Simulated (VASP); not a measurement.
# Sb (I4/mmm) in VASP: a series of runs

Sb is run at these levels: PBEsol; tasks: electric field gradients.

Program: VASP 6.6.1. These are calculated values, not measurements. Logs are shortened: lines on timing, memory, paths and dates and some standing lists are left out, and cuts for length are marked.

**1. The cell of the first run**

Symmetry: I4/mmm, No. 139, tetragonal system. Conventional cell: a = 3.010 Å, b = 3.010 Å, c = 4.811 Å, α = 90.00°, β = 90.00°, γ = 90.00°. Sb (site symmetry 4/mmm) has 12 Sb at 3.01 to 3.21 Å within 4.0 Å.

**2. Electric field gradients, PBEsol (zz strain of -3 %)**

INCAR reads:

```
PREC = Accurate
ENCUT = 400
EDIFF = 1E-8
ISMEAR = -1
SIGMA = 0.05
LREAL = F
LASPH = T
NELM = 120
ALGO = Normal
ISIF = 2
LWAVE = F
LCHARG = F
GGA = PS
LEFG = T
NBANDS = 8
GGA_COMPAT = F
```

KPOINTS reads:

```
Automatic mesh
0
Gamma
  19 19 19
```

POSCAR reads:

```
Sb
1.0
   -1.5050000000      1.5050000000      2.4056000000
    1.5050000000     -1.5050000000      2.4056000000
    1.5050000000      1.5050000000     -2.4056000000
Sb
1
Direct
    0.0000000000      0.0000000000      0.0000000000
```

Potentials or basis: VASP PAW PBE potentials, release 64 (Sb).

Run with:

```bash
cat potpaw_PBE.64/Sb/POTCAR > POTCAR
mpirun -np 1 vasp_std > vasp.out
```

OUTCAR:

```text
PREC = Accurate
   ENCUT = 400
   EDIFF = 1E-8
   ISMEAR = -1
   LREAL = F
   LASPH = T
   NELM = 120
   ISIF = 2
   GGA = PS

 ion  position               nearest neighbor table
   1  0.000  0.000  0.000-

  LATTYP: Found a body centered tetragonal cell.
 ALAT       =     3.0100000000
 C/A-ratio  =     1.5984053156

  Lattice vectors:

 A1 = (  -1.5050000000,   1.5050000000,   2.4056000000)
 A2 = (   1.5050000000,  -1.5050000000,   2.4056000000)
 A3 = (   1.5050000000,   1.5050000000,  -2.4056000000)

Analysis of symmetry for initial positions (statically):
=====================================================================
 Subroutine PRICEL returns:
 Original cell was already a primitive cell.

 Routine SETGRP: Setting up the symmetry group for a
 body centered tetragonal supercell.

 Subroutine GETGRP returns: Found 16 space group operations
 (whereof 16 operations were pure point group operations)
 out of a pool of 16 trial point group operations.

The static configuration has the point symmetry D_4h.

Analysis of symmetry for dynamics (positions and initial velocities):
=====================================================================
 Subroutine PRICEL returns:
 Original cell was already a primitive cell.

 Routine SETGRP: Setting up the symmetry group for a
 body centered tetragonal supercell.

 Subroutine GETGRP returns: Found 16 space group operations
 (whereof 16 operations were pure point group operations)
 out of a pool of 16 trial point group operations.

The dynamic configuration has the point symmetry D_4h.

 Subroutine INISYM returns: Found 16 space group operations
 (whereof 16 operations are pure point group operations),
 and found     1 'primitive' translations

----------------------------------------------------------------------------------------

                                     Primitive cell

  volume of cell :      21.7950

  direct lattice vectors                    reciprocal lattice vectors
    -1.505000000  1.505000000  2.405600000     0.000000000  0.332225914  0.207848354
     1.505000000 -1.505000000  2.405600000     0.332225914  0.000000000  0.207848354
     1.505000000  1.505000000 -2.405600000     0.332225914  0.332225914  0.000000000

  length of vectors
     3.212002702  3.212002702  3.212002702     0.391886458  0.391886458  0.469838393

  position of ions in fractional coordinates (direct lattice)
     0.000000000  0.000000000  0.000000000

  ion indices of the primitive-cell ions
   primitive index   ion index
                 1           1

----------------------------------------------------------------------------------------

 KPOINTS: Automatic mesh

Automatic generation of k-mesh.
 Grid dimensions read from file:
 generate k-points for:   19   19   19

 Generating k-lattice:

  Cartesian coordinates                     Fractional coordinates (reciprocal lattice)
     0.000000000  0.017485574  0.010939387     0.052631579  0.000000000  0.000000000
     0.017485574  0.000000000  0.010939387     0.000000000  0.052631579  0.000000000
     0.017485574  0.017485574  0.000000000     0.000000000  0.000000000  0.052631579

  Length of vectors
     0.020625603  0.020625603  0.024728336

  Shift w.r.t. Gamma in fractional coordinates (k-lattice)
     0.000000000  0.000000000  0.000000000

 Subroutine IBZKPT returns following result:
 ===========================================

 Found    550 irreducible k-points:

 Following reciprocal coordinates:
            Coordinates               Weight
  0.000000  0.000000  0.000000      1.000000
  0.052632 -0.000000  0.000000      8.000000
  0.105263 -0.000000  0.000000      8.000000
  0.157895 -0.000000  0.000000      8.000000
  0.210526 -0.000000  0.000000      8.000000
  0.263158 -0.000000  0.000000      8.000000
[... 16 lines left out ...]
 -0.315789  0.052632 -0.000000     16.000000
 -0.263158  0.052632 -0.000000     16.000000
 [... further k-points ...]
   k-points           NKPTS =    550   k-points in BZ     NKDIM =    550   number of bands    NBANDS=      8
   number of dos      NEDOS =    301   number of ions     NIONS =      1
   total plane-waves  NPLWV =  13824
   dimension x,y,z NGX =    24 NGY =   24 NGZ =   24
   dimension x,y,z NGXF=    48 NGYF=   48 NGZF=   48
   ions per type =               1
   NGX,Y,Z   is equivalent  to a cutoff of  12.42, 12.42, 12.42 a.u.
   NGXF,Y,Z  is equivalent  to a cutoff of  24.84, 24.84, 24.84 a.u.
 SYSTEM =  unknown system
   PREC   = accura    normal or accurate (medium, high low for compatibility)
   ISTART =      0    job   : 0-new  1-cont  2-samecut
   ICHARG =      2    charge: 1-file 2-atom 10-const
   ISPIN  =      1    spin polarized calculation?
   LNONCOLLINEAR =      F non collinear calculations
   LSORBIT =      F    spin-orbit coupling
   LASPH  =      T    aspherical Exc in radial PAW
   ENCUT  =  400.0 eV  29.40 Ry    5.42 a.u.   5.24  5.24  5.24*2*pi/ulx,y,z
   NELM   =    120;   NELMIN=  2; NELMDL= -5     # of ELM steps
   EDIFF  = 0.1E-07   stopping-criterion for ELM
   LREAL  =      F    real-space projection
   EDIFFG = 0.1E-06   stopping-criterion for IOM
   NSW    =      0    number of steps for IOM
   IBRION =     -1    ionic relax: 0-MD 1-quasi-New 2-CG
   NFREE  =      0    steps in history (QN), initial steepest desc. (CG)
   ISIF   =      2    stress and relaxation
   ISYM   =      2    0-nonsym 1-usesym 2-fastsym
   POTIM  = 0.5000    time-step for ionic-motion
   TEBEG  =    0.0;   TEEND  =   0.0 temperature during run
   PSTRESS=    0.0 pullay stress
   NELECT =       5.0000    total number of electrons
   NUPDOWN=      -1.0000    fix difference up-down
   EMIN   =  10.00;   EMAX   =-10.00  energy-range for DOS
   EFERMI =   0.00;   METHOD = LEGACY
   ISMEAR =    -1;   SIGMA  =   0.05  broadening in eV -4-tet -1-fermi 0-gaus
   EFERMI_NEDOS =   21; number of points for ismear=-14 and -15
   IALGO  =     38    algorithm
   IMIX   =      4    mixing-type and parameters
     AMIX     =   0.40;   BMIX     =  1.00
     AMIX_MAG =   1.60;   BMIX_MAG =  1.00
  volume/ion in A,a.u.               =      21.79       147.08
  Fermi-wavevector in a.u.,A,eV,Ry     =   1.002181  1.893847 13.665231  1.004366
  Thomas-Fermi vector in A             =   2.134651
   LORBIT       =      0    0 simple, 1 ext, 2 COOP (PROOUT), +10 PAW based schemes
   GGA     = PS    functional components
   LHFCALC =     F    Hartree Fock is set to
   AEXX    =    0.0000 exact exchange contribution
   IVDW    =     0    specifies the selected vdW correction
   LEPSILON=     F    determine dielectric tensor
   LRPA    =     F    only Hartree local field effects (RPA)
 non-spin polarized calculation
  energy-cutoff  :      400.00
  volume of cell :       21.79
 maximum number of plane-waves:       403
 NGX is ok and might be reduce to    24

 number of electron       5.0000000 magnetization

 Free energy of the ion-electron system (eV)
  ---------------------------------------------------
  ext. energy  EPLUGINS =         0.00000000
  ---------------------------------------------------
  free energy    TOTEN  =        -4.08489764 eV

  energy without entropy =       -4.08083383  energy(sigma->0) =       -4.08286574

 E-fermi :  11.4424     XC(G=0): -11.2695

 val. band max:       11.4278090686   @ k =  -0.4211   0.2632   0.0526
 cond. band min:      11.4427141907   @ k =  -0.4211   0.4211   0.0526
 fundamental gap:      0.0149051220
 Fermi energy:        11.4424109559

 k-point     1 :       0.0000    0.0000    0.0000
  band No.  band energies     occupation
      1      -3.4010      2.00000
      2      18.3708      0.00000
      3      18.4134      0.00000
      4      18.4134      0.00000
      5      21.7580      0.00000
      6      21.7711      0.00000
      7      22.5641      0.00000
      8      22.5641      0.00000

 k-point     2 :       0.0526   -0.0000    0.0000
  band No.  band energies     occupation
      1      -3.3341      2.00000
      2      17.6319      0.00000
      3      18.1848      0.00000
      4      18.3567      0.00000
      5      21.1671      0.00000
      6      22.1265      0.00000
      7      22.7048      0.00000
      8      23.2805      0.00000

 k-point     3 :       0.1053   -0.0000    0.0000
  band No.  band energies     occupation
      1      -3.1333      2.00000
      2      15.9580      0.00000
      3      17.7008      0.00000
      4      18.2117      0.00000
      5      20.8065      0.00000
      6      22.1865      0.00000
      7      23.0954      0.00000
      8      23.3156      0.00000

 k-point     4 :       0.1579   -0.0000    0.0000
  band No.  band energies     occupation
      1      -2.7988      2.00000
      2      14.0403      0.00000
      3      17.0983      0.00000
      4      18.0298      0.00000
      5      20.5454      0.00000
      6      21.7216      0.00000
      7      23.6530      0.00000
      8      23.9875      0.00000

 k-point     5 :       0.2105   -0.0000    0.0000
  band No.  band energies     occupation
      1      -2.3313      2.00000
      2      12.1033      0.00000
      3      16.4841      0.00000
      4      17.8539      0.00000
      5      20.2699      0.00000
      6      21.3157      0.00000
      7      24.1505      0.00000
      8      24.8821      0.00000

 k-point     6 :       0.2632   -0.0000    0.0000
  band No.  band energies     occupation
      1      -1.7325      2.00000
      2      10.2275      2.00000
      3      15.9167      0.00000
      4      17.7094      0.00000
      5      19.9514      0.00000
      6      21.1046      0.00000
      7      23.9204      0.00000
      8      24.7305      0.00000

 k-point     7 :       0.3158   -0.0000    0.0000
  band No.  band energies     occupation
      1      -1.0070      2.00000
      2       8.4536      2.00000
      3      15.4307      0.00000
      4      17.6058      0.00000
      5      19.6375      0.00000
      6      21.0581      0.00000
      7      23.3394      0.00000
      8      23.9654      0.00000
[... 133 lines left out ...]
 k-point    20 :      -0.4737    0.0526   -0.0000
  band No.  band energies     occupation
      1       1.4178      2.00000
      2       4.5883      2.00000
      3      14.4474      0.00000
      4      17.0136      0.00000
      5      19.3169      0.00000
      6      20.6007      0.00000
      7      22.8781      0.00000
      8      23.3864      0.00000

 k-point    21 :      -0.4211    0.0526   -0.0000
  band No.  band energies     occupation
      1       0.5475      2.00000
      2       5.8036      2.00000
      3      14.5674      0.00000
      4      17.1428      0.00000
      5      19.4624      0.00000
      6      20.7839      0.00000
      7      22.8234      0.00000
      8      23.6615      0.00000

 k-point    22 :      -0.3684    0.0526   -0.0000
  band No.  band energies     occupation
      1      -0.3516      2.00000
      2       7.3133      2.00000
      3      14.8101      0.00000
      4      17.2725      0.00000
      5      19.6971      0.00000
      6      21.1183      0.00000
      7      22.7300      0.00000
      8      24.1916      0.00000

 k-point    23 :      -0.3158    0.0526   -0.0000
  band No.  band energies     occupation
      1      -1.1611      2.00000
      2       8.9905      2.00000
      3      15.1672      0.00000
      4      17.4120      0.00000
      5      19.9980      0.00000
      6      21.5282      0.00000
      7      22.8001      0.00000
      8      24.6466      0.00000

 k-point    24 :      -0.2632    0.0526   -0.0000
  band No.  band energies     occupation
      1      -1.8518      2.00000
      2      10.7915      2.00000
      3      15.6254      0.00000
      4      17.5741      0.00000
      5      20.3050      0.00000
      6      21.8825      0.00000
      7      23.1668      0.00000
      8      24.1219      0.00000

 [... further k-points ...]
[... 5 lines left out ...]
  --------------------------------------------------------------------------------------
  -------------------------------------------------------------------------------------
  Total        2.6414341      2.6414341      2.6045002      0.0000000      0.0000000      0.0000000
  in kB      194.1752886    194.1752886    191.4602298      0.0000000      0.0000000      0.0000000
  external PRESSURE =     193.2702690 kB  Pullay stress =       0.0000000 kB

 VOLUME and BASIS-vectors are now :
 -----------------------------------------------------------------------------
  energy-cutoff  :      400.00
  volume of cell :       21.79
      direct lattice vectors                 reciprocal lattice vectors
    -1.505000000  1.505000000  2.405600000     0.000000000  0.332225914  0.207848354
     1.505000000 -1.505000000  2.405600000     0.332225914  0.000000000  0.207848354
     1.505000000  1.505000000 -2.405600000     0.332225914  0.332225914  0.000000000

 POSITION                                       TOTAL-FORCE (eV/Angst)
 -----------------------------------------------------------------------------------
      0.00000      0.00000      0.00000        -0.000000     -0.000000      0.000000
 -----------------------------------------------------------------------------------
    total drift:                                0.000000      0.000000      0.000000

  FREE ENERGIE OF THE ION-ELECTRON SYSTEM (eV)
  ---------------------------------------------------
  free  energy   TOTEN  =        -4.0848976375 eV

  energy  without entropy=       -4.0808338327  energy(sigma->0) =       -4.08286574

 Electric field gradients (V/A^2)
---------------------------------------------------------------------
 ion       V_xx      V_yy      V_zz      V_xy      V_xz      V_yz
---------------------------------------------------------------------
   1     -13.038   -13.038    26.076    -0.000    -0.000    -0.000
---------------------------------------------------------------------

 Electric field gradients after diagonalization (V/A^2)
 (convention: |V_zz| > |V_xx| > |V_yy|)
----------------------------------------------------------------------
 ion       V_xx      V_yy      V_zz     asymmetry (V_yy - V_xx)/ V_zz
----------------------------------------------------------------------
   1     -13.038   -13.038    26.076       0.000
----------------------------------------------------------------------

           NMR quadrupolar parameters

 Cq : quadrupolar parameter    Cq=e*Q*V_zz/h
 eta: asymmetry parameters     (V_yy - V_xx)/ V_zz
 Q  : nuclear electric quadrupole moment in mb (millibarn)
----------------------------------------------------------------------
 ion       Cq(MHz)       eta       Q (mb)
----------------------------------------------------------------------
   1       0.063       0.000       1.000
----------------------------------------------------------------------
```

It took 69 s on 1 thread of Intel Xeon 8259CL, shared host; peak memory 0.19 GiB.

Results:

| Item | Value |
| --- | --- |
| Free energy | -4.0849 eV |
| Pressure | 19.3 GPa |
| Band gap on the k mesh | zero (an odd number of electrons rules out a gap without spin polarisation) |
| Largest electric field gradient by atom | Sb +26.1 V/Å² |

Electric field gradients, principal values (V/Å²):
| atom | least | middle | greatest (by size) |
| --- | --- | --- | --- |
| 1 Sb | -13.038 | -13.038 | 26.076 |

Caveat: the cell differs from its parent crystal (zz strain of -3 %); the cell stands under pressure; without QUAD_EFG the Cq values of the log hold for a quadrupole moment of 1 mb, not for the nuclei; the PAW data sets were made with another functional, which shifts forces and pressure a little; spin-orbit coupling is left out, which moves the levels of the heavy elements; an odd number of electrons without spin polarisation forces a metal; a magnetic or distorted state may lie lower.

[end of part 1 of 2]
